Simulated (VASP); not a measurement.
# ZnS (P6_3mc) in VASP: further runs

Runs on ZnS. Level: LDA. Tasks: single point.

Everything below comes from runs of VASP 6.6.1. Logs are shortened: lines on timing, memory, paths and dates and some standing lists are left out, and cuts for length are marked.

## 1. The cell of the first run

Symmetry: P6_3mc, No. 186, hexagonal system. Conventional cell: a = 3.776 Å, b = 3.776 Å, c = 6.106 Å, α = 90.00°, β = 90.00°, γ = 120.00°. Zn (site symmetry 3m) has 4 S at 2.30 to 2.31 Å within 3.0 Å. S (site symmetry 3m) has 4 Zn at 2.30 to 2.31 Å within 3.0 Å.

## 2. Single point, LDA (strained cell)

Contents of INCAR:

```
SYSTEM = ZnS
PREC     = Accurate       ! precision mode
ENCUT    = 500            ! plane-wave cutoff, eV
EDIFF    = 1E-6           ! SCF threshold, eV
ISMEAR   = 0              ! smearing method
SIGMA    = 0.02           ! smearing width, eV
LREAL    = .False.        ! projectors in reciprocal space
LASPH    = .True.         ! aspherical terms in the spheres
NELM     = 120            ! most SCF steps
ALGO     = Normal         ! electronic algorithm
ISIF     = 2              ! what is computed and relaxed
LWAVE    = .False.        ! write WAVECAR
LCHARG   = .False.        ! write CHGCAR
GGA      = CA             ! functional
NBANDS   = 26             ! bands
GGA_COMPAT= .False.
```

Contents of KPOINTS:

```
regular mesh
0
Gamma
  9 9 4
  0 0 0
```

Contents of POSCAR:

```
ZnS
1.0
    3.7756037877      0.0000000000      0.0000000000
   -1.8878018938      3.2697687948      0.0000000000
    0.0000000000      0.0000000000      6.1056826356
Zn S
2 2
Direct
    0.3333333333      0.6666666667     -0.0009505102
    0.6666666667      0.3333333333      0.4990494898
    0.3333333333      0.6666666667      0.3759505102
    0.6666666667      0.3333333333      0.8759505102
```

Potentials or basis: VASP PAW LDA potentials, release 64 (Zn, S).

Command:

```
$ cat potpaw_LDA.64/Zn/POTCAR potpaw_LDA.64/S/POTCAR > POTCAR
$ mpirun -np 1 vasp_std > vasp.out
```

OUTCAR:

```text
SYSTEM = ZnS
   PREC = Accurate
   ENCUT = 500
   EDIFF = 1E-6
   ISMEAR = 0
   LREAL = .False.
   LASPH = .True.
   NELM = 120
   ISIF = 2
   GGA = CA

 ion  position               nearest neighbor table
   1  0.333  0.667  0.999-   3 2.30   4 2.31   4 2.31   4 2.31
   2  0.667  0.333  0.499-   4 2.30   3 2.31   3 2.31   3 2.31
   3  0.333  0.667  0.376-   1 2.30   2 2.31   2 2.31   2 2.31
   4  0.667  0.333  0.876-   2 2.30   1 2.31   1 2.31   1 2.31

  LATTYP: Found a hexagonal cell.
 ALAT       =     3.7756037877
 C/A-ratio  =     1.6171407221

  Lattice vectors:

 A1 = (   3.7756037877,   0.0000000000,   0.0000000000)
 A2 = (  -1.8878018938,   3.2697687948,   0.0000000000)
 A3 = (   0.0000000000,   0.0000000000,   6.1056826356)

Analysis of symmetry for initial positions (statically):
=====================================================================
 Subroutine PRICEL returns:
 Original cell was already a primitive cell.

 Routine SETGRP: Setting up the symmetry group for a
 hexagonal supercell.

 Subroutine GETGRP returns: Found 12 space group operations
 (whereof  6 operations were pure point group operations)
 out of a pool of 24 trial point group operations.

The static configuration has the point symmetry C_3v.
 The point group associated with its full space group is C_6v.

Analysis of symmetry for dynamics (positions and initial velocities):
=====================================================================
 Subroutine PRICEL returns:
 Original cell was already a primitive cell.

 Routine SETGRP: Setting up the symmetry group for a
 hexagonal supercell.

 Subroutine GETGRP returns: Found 12 space group operations
 (whereof  6 operations were pure point group operations)
 out of a pool of 24 trial point group operations.

The dynamic configuration has the point symmetry C_3v.
 The point group associated with its full space group is C_6v.

 Subroutine INISYM returns: Found 12 space group operations
 (whereof  6 operations are pure point group operations),
 and found     1 'primitive' translations

----------------------------------------------------------------------------------------

                                     Primitive cell

  volume of cell :      75.3768

  direct lattice vectors                    reciprocal lattice vectors
     3.775603788  0.000000000  0.000000000     0.264858300  0.152916011  0.000000000
    -1.887801894  3.269768795  0.000000000     0.000000000  0.305832021  0.000000000
     0.000000000  0.000000000  6.105682636     0.000000000  0.000000000  0.163781850

  length of vectors
     3.775603788  3.775603788  6.105682636     0.305832021  0.305832021  0.163781850

  position of ions in fractional coordinates (direct lattice)
     0.333333333  0.666666667  0.999049490
     0.666666667  0.333333333  0.499049490
     0.333333333  0.666666667  0.375950510
     0.666666667  0.333333333  0.875950510

  ion indices of the primitive-cell ions
   primitive index   ion index
                 1           1
                 2           2
                 3           3
                 4           4

----------------------------------------------------------------------------------------

 KPOINTS: regular mesh

Automatic generation of k-mesh.
 Grid dimensions read from file:
 generate k-points for:    9    9    4

 Generating k-lattice:

  Cartesian coordinates                     Fractional coordinates (reciprocal lattice)
     0.029428700  0.016990668  0.000000000     0.111111111 -0.000000000  0.000000000
     0.000000000  0.033981336  0.000000000     0.000000000  0.111111111  0.000000000
     0.000000000  0.000000000  0.040945463     0.000000000  0.000000000  0.250000000

  Length of vectors
     0.033981336  0.033981336  0.040945463

  Shift w.r.t. Gamma in fractional coordinates (k-lattice)
     0.000000000  0.000000000  0.000000000

 Subroutine IBZKPT returns following result:
 ===========================================

 Found     36 irreducible k-points:

 Following reciprocal coordinates:
            Coordinates               Weight
  0.000000  0.000000  0.000000      1.000000
  0.111111  0.000000  0.000000      6.000000
  0.222222  0.000000  0.000000      6.000000
  0.333333  0.000000  0.000000      6.000000
  0.444444  0.000000  0.000000      6.000000
  0.111111  0.111111  0.000000      6.000000
[... 16 lines left out ...]
  0.333333  0.222222  0.250000     24.000000
  0.333333  0.333333  0.250000      4.000000
 [... further k-points ...]
   k-points           NKPTS =     36   k-points in BZ     NKDIM =     36   number of bands    NBANDS=     26
   number of dos      NEDOS =    301   number of ions     NIONS =      4
   total plane-waves  NPLWV =  37632
   dimension x,y,z NGX =    28 NGY =   28 NGZ =   48
   dimension x,y,z NGXF=    56 NGYF=   56 NGZF=   96
   ions per type =               2   2
   NGX,Y,Z   is equivalent  to a cutoff of  12.33, 12.33, 13.07 a.u.
   NGXF,Y,Z  is equivalent  to a cutoff of  24.66, 24.66, 26.14 a.u.
 SYSTEM =  ZnS
   PREC   = accura    normal or accurate (medium, high low for compatibility)
   ISTART =      0    job   : 0-new  1-cont  2-samecut
   ICHARG =      2    charge: 1-file 2-atom 10-const
   ISPIN  =      1    spin polarized calculation?
   LNONCOLLINEAR =      F non collinear calculations
   LSORBIT =      F    spin-orbit coupling
   LASPH  =      T    aspherical Exc in radial PAW
   ENCUT  =  500.0 eV  36.75 Ry    6.06 a.u.   6.88  6.88 11.13*2*pi/ulx,y,z
   NELM   =    120;   NELMIN=  2; NELMDL= -5     # of ELM steps
   EDIFF  = 0.1E-05   stopping-criterion for ELM
   LREAL  =      F    real-space projection
   EDIFFG = 0.1E-04   stopping-criterion for IOM
   NSW    =      0    number of steps for IOM
   IBRION =     -1    ionic relax: 0-MD 1-quasi-New 2-CG
   NFREE  =      0    steps in history (QN), initial steepest desc. (CG)
   ISIF   =      2    stress and relaxation
   ISYM   =      2    0-nonsym 1-usesym 2-fastsym
   POTIM  = 0.5000    time-step for ionic-motion
   TEBEG  =    0.0;   TEEND  =   0.0 temperature during run
   PSTRESS=    0.0 pullay stress
   NELECT =      36.0000    total number of electrons
   NUPDOWN=      -1.0000    fix difference up-down
   EMIN   =  10.00;   EMAX   =-10.00  energy-range for DOS
   EFERMI =   0.00;   METHOD = LEGACY
   ISMEAR =     0;   SIGMA  =   0.02  broadening in eV -4-tet -1-fermi 0-gaus
   EFERMI_NEDOS =   21; number of points for ismear=-14 and -15
   IALGO  =     38    algorithm
   IMIX   =      4    mixing-type and parameters
     AMIX     =   0.40;   BMIX     =  1.00
     AMIX_MAG =   1.60;   BMIX_MAG =  1.00
  volume/ion in A,a.u.               =      18.84       127.17
  Fermi-wavevector in a.u.,A,eV,Ry     =   1.279665  2.418217 22.280133  1.637544
  Thomas-Fermi vector in A             =   2.412138
   LORBIT       =      0    0 simple, 1 ext, 2 COOP (PROOUT), +10 PAW based schemes
   GGA     = CA    functional components
   LHFCALC =     F    Hartree Fock is set to
   AEXX    =    0.0000 exact exchange contribution
   IVDW    =     0    specifies the selected vdW correction
   LEPSILON=     F    determine dielectric tensor
   LRPA    =     F    only Hartree local field effects (RPA)
 non-spin polarized calculation
 Gauss-broadening in eV      SIGMA  =   0.02
  energy-cutoff  :      500.00
  volume of cell :       75.38
 maximum number of plane-waves:      1932
 NGX is ok and might be reduce to    28

 number of electron      35.9999978 magnetization

 Free energy of the ion-electron system (eV)
  ---------------------------------------------------
  ext. energy  EPLUGINS =         0.00000000
  ---------------------------------------------------
  free energy    TOTEN  =       -16.39649533 eV

  energy without entropy =      -16.39649533  energy(sigma->0) =      -16.39649533

 E-fermi :   2.5008     XC(G=0): -10.2433

 val. band max:        2.3648143542   @ k =   0.0000   0.0000   0.0000
 cond. band min:       4.5706394741   @ k =   0.0000   0.0000   0.0000
 fundamental gap:      2.2058251199
 Fermi energy:         2.5008486317

 k-point     1 :       0.0000    0.0000    0.0000
  band No.  band energies     occupation
      1     -11.0789      2.00000
      2     -10.0060      2.00000
      3      -4.3007      2.00000
      4      -4.2948      2.00000
      5      -4.2948      2.00000
      6      -4.2093      2.00000
[... 18 lines left out ...]
     25       9.9447      0.00000
     26      11.6961      0.00000

 k-point     2 :       0.1111    0.0000    0.0000
  band No.  band energies     occupation
      1     -10.9885      2.00000
      2      -9.9567      2.00000
      3      -4.3083      2.00000
      4      -4.2778      2.00000
      5      -4.2767      2.00000
      6      -4.2008      2.00000
[... 18 lines left out ...]
     25      10.3400      0.00000
     26      11.0453      0.00000

 k-point     3 :       0.2222    0.0000    0.0000
  band No.  band energies     occupation
      1     -10.7386      2.00000
      2      -9.8356      2.00000
      3      -4.3201      2.00000
      4      -4.2428      2.00000
      5      -4.2355      2.00000
      6      -4.1567      2.00000
[... 18 lines left out ...]
     25      10.4905      0.00000
     26      11.3471      0.00000

 k-point     4 :       0.3333    0.0000    0.0000
  band No.  band energies     occupation
      1     -10.3993      2.00000
      2      -9.7177      2.00000
      3      -4.3120      2.00000
      4      -4.2017      2.00000
      5      -4.1997      2.00000
      6      -4.0548      2.00000
[... 18 lines left out ...]
     25      11.0865      0.00000
     26      12.0489      0.00000
[... 496 lines left out ...]
      1     -10.1458      2.00000
      2      -9.7596      2.00000
      3      -4.2389      2.00000
      4      -4.2355      2.00000
      5      -4.1227      2.00000
      6      -4.0911      2.00000
[... 18 lines left out ...]
     25      10.5965      0.00000
     26      11.8827      0.00000

 k-point    23 :       0.3333    0.2222    0.2500
  band No.  band energies     occupation
      1      -9.9181      2.00000
      2      -9.7233      2.00000
      3      -4.2440      2.00000
      4      -4.1708      2.00000
      5      -4.1019      2.00000
      6      -4.0026      2.00000
[... 18 lines left out ...]
     25      11.5102      0.00000
     26      12.2094      0.00000

 k-point    24 :       0.3333    0.3333    0.2500
  band No.  band energies     occupation
      1      -9.7752      2.00000
      2      -9.7752      2.00000
      3      -4.2340      2.00000
      4      -4.1227      2.00000
      5      -4.1227      2.00000
      6      -3.9865      2.00000
[... 18 lines left out ...]
     25      12.2574      0.00000
     26      12.6707      0.00000

 [... further k-points ...]

------------------------ aborting loop because EDIFF is reached ----------------------------------------

  FORCE on cell =-STRESS in cart. coord.  units (eV):
  Direction    XX          YY          ZZ          XY          YZ          ZX
  --------------------------------------------------------------------------------------
  -------------------------------------------------------------------------------------
  Total       -0.6840875     -0.6840875      0.0936507     -0.0000000      0.0000000      0.0000000
  in kB      -14.5406753    -14.5406753      1.9905992     -0.0000000      0.0000000      0.0000000
  external PRESSURE =      -9.0302504 kB  Pullay stress =       0.0000000 kB

 VOLUME and BASIS-vectors are now :
 -----------------------------------------------------------------------------
  energy-cutoff  :      500.00
  volume of cell :       75.38
      direct lattice vectors                 reciprocal lattice vectors
     3.775603788  0.000000000  0.000000000     0.264858300  0.152916011  0.000000000
    -1.887801894  3.269768795  0.000000000     0.000000000  0.305832021  0.000000000
     0.000000000  0.000000000  6.105682636     0.000000000  0.000000000  0.163781850

 POSITION                                       TOTAL-FORCE (eV/Angst)
 -----------------------------------------------------------------------------------
     -0.00000      2.17985      6.09988         0.000000      0.000000     -0.000233
      1.88780      1.08992      3.04704         0.000000      0.000000     -0.000233
     -0.00000      2.17985      2.29543         0.000000     -0.000000      0.000233
      1.88780      1.08992      5.34828        -0.000000      0.000000      0.000233
 -----------------------------------------------------------------------------------
    total drift:                               -0.000000     -0.000000     -0.000247

  FREE ENERGIE OF THE ION-ELECTRON SYSTEM (eV)
  ---------------------------------------------------
  free  energy   TOTEN  =       -16.3964953282 eV

  energy  without entropy=      -16.3964953282  energy(sigma->0) =      -16.39649533
```

It took 58 s on 1 thread of Intel Xeon 8481C, shared host; peak memory 0.19 GiB.

What came out:

```
Free energy            : -16.3965 eV
Pressure               : -0.9 GPa
Band gap on the k mesh : 2.21 eV
```

Levels at points of the mesh, in eV from the valence-band top:
```tsv
k point	band 15	band 16	band 17	band 18	band 19	band 20	band 21	band 22
(0.00, 0.00, 0.00)	-1.00	-0.02	0.00	0.00	2.21	2.87	6.08	6.08
(0.00, 0.00, 0.50)	-0.52	-0.52	-0.52	-0.52	3.43	3.43	6.56	6.56
```

Caveat: the cell differs from its parent crystal (strained cell).

## 3. Single point, LDA (strained cell)

Contents of INCAR:

```
PREC = Accurate
ENCUT = 500
EDIFF = 1E-6
ISMEAR = 0
SIGMA = 0.02
LREAL = F
LASPH = T
NELM = 120
ALGO = Normal
ISIF = 2
LWAVE = F
LCHARG = F
NBANDS = 26
GGA_COMPAT = F
```

Contents of KPOINTS:

```
regular mesh
0
Gamma
  9 9 4
```

POSCAR: that of step 2 with these lines changed.

```diff
@@ -4,3 +4,3 @@
    -1.8878018938      3.2697687948      0.0000000000
-    0.0000000000      0.0000000000      6.1056826356
+    0.0000000000      0.0000000000      6.1047453097
 Zn S
```

Potentials or basis: VASP PAW LDA potentials, release 64 (Zn, S).

Command:

```
$ cat potpaw_LDA.64/Zn/POTCAR potpaw_LDA.64/S/POTCAR > POTCAR
$ mpirun -np 1 vasp_std > vasp.out
```

It took 46 s on 1 thread of Intel Xeon 8481C, shared host; peak memory 0.19 GiB.

Results (log left out):

```
Free energy            : -16.3965 eV
Pressure               : -0.9 GPa
Band gap on the k mesh : 2.21 eV
```

Stress tensor (GPa, compression positive):
```
-1.45  0.00  0.00
 0.00 -1.45  0.00
 0.00  0.00  0.23
```

Levels at points of the mesh, in eV from the valence-band top:
| k point | band 14 | band 15 | band 16 | band 17 | band 18 | band 19 | band 20 | band 21 | band 22 | band 23 |
| --- | --- | --- | --- | --- | --- | --- | --- | --- | --- | --- |
| (0.00, 0.00, 0.00) | -1.00 | -1.00 | -0.02 | 0.00 | 0.00 | 2.21 | 2.87 | 6.08 | 6.08 | 6.57 |
| (0.00, 0.00, 0.50) | -2.96 | -0.53 | -0.53 | -0.53 | -0.53 | 3.43 | 3.43 | 6.56 | 6.56 | 6.56 |

Caveat: the cell differs from its parent crystal (strained cell).
